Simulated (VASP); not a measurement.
Input of a VASP 6.6.1 run:

File INCAR:

```
PREC     = Accurate       # precision mode
ENCUT    = 520            # plane-wave cutoff, eV
EDIFF    = 1E-6           # SCF threshold, eV
ISMEAR   = 0              # smearing method
SIGMA    = 0.1            # smearing width, eV
LREAL    = F              # projectors in reciprocal space
LASPH    = T              # aspherical terms in the spheres
NELM     = 80             # most SCF steps
ALGO     = Normal         # electronic algorithm
ISIF     = 2              # what is computed and relaxed
LWAVE    = F              # write WAVECAR
LCHARG   = T              # write CHGCAR
GGA      = PE             # functional
LELF     = T              # ELF
LVHAR    = T            
NBANDS   = 36             # bands
```

The input KPOINTS:

```
regular mesh
0
Gamma
  4 4 4
```

Contents of POSCAR:

```
CaBeF2
1.0
    0.0000000000      3.3043509400      3.3043509400
    3.3043509400      0.0000000000      3.3043509400
    3.3043509400      3.3043509400      0.0000000000
Ca Be F
2 2 4
Direct
    0.0000000000      0.0000000000      0.0000000000
    0.2500000000      0.2500000000      0.2500000000
    0.5000000000      0.5000000000      0.5000000000
    0.7500000000      0.7500000000      0.7500000000
    0.1250000000      0.6250000000      0.6250000000
    0.6250000000      0.1250000000      0.6250000000
    0.6250000000      0.6250000000      0.1250000000
    0.6250000000      0.6250000000      0.6250000000
```

Potentials or basis: VASP PAW PBE potentials, release 64 (Ca_sv, Be, F).

Run with:

```sh
$ cat potpaw_PBE.64/Ca_sv/POTCAR potpaw_PBE.64/Be/POTCAR potpaw_PBE.64/F/POTCAR > POTCAR
$ mpirun -np 1 vasp_std > vasp.out
```

Q: Estimate the pressure.

A: 75.0 GPa.

Q: What does it give for the band gap on the k mesh?

A: Zero (bands 26 and 27 overlap by 0.18 eV).

Caveat: the k points lie up to 0.41 Å⁻¹ apart.

Timing: the PBE single point behind this (8 atoms in its input) took 12 s of wall time on one MPI rank of Intel Xeon 6975P-C (Granite Rapids). The host was shared with other jobs.
